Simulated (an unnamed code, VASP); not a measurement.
**AlN in VASP and in the unnamed code**

```
Al N
1.0
     3.12109    0.00000    0.00000
    -1.56054    2.70294    0.00000
     0.00000    0.00000   17.50000
Al N
2 2
Cartesian
  0.0000 1.8020 4.5000
  1.5605 1.8020 8.0000
  1.5605 0.9010 4.5000
  3.1211 0.9010 8.0000
```

Alike in both runs: task single point; functional PBE; dispersion D3(BJ); k mesh 9 × 9 × 1; occupations gaussian, width 0.05 eV; no spin polarisation.

|  | VASP | unnamed code |
| --- | --- | --- |
| version | VASP 6.6.1 | unnamed code |
| potentials or method | VASP PAW PBE potentials, release 64 (Al, N), cutoff 520 eV | scalar-relativistic, plane waves, PAW |
| valence electrons in the cell | 16 | 16 |

VASP gave:

| Item | Value |
| --- | --- |
| gap on the k mesh at the Fermi level (eV) | 2.50 |
| least direct gap on the mesh (eV) | 3.28 |
| rms of the force components (eV/Å) | 0.089 |

Problem. What did the unnamed code give for the same quantities?

Solution. gap on the k mesh at the Fermi level (eV): 2.50; least direct gap on the mesh (eV): 3.27; rms of the force components (eV/Å): 0.089.

How long it took:

- unnamed code: 6.2 s of wall time on 1 thread of an Arm Neoverse V1, started by `dft run input.yaml --threads 1 --pin off --max-ram 3072MiB --backend cpu --events-out ev --progress --plain --runs-dir out`.

Each time is that of a single run on a shared host, so it is rough. A time includes anything else that the run computed. The unnamed code was a development build. These times show the scale of the cost.
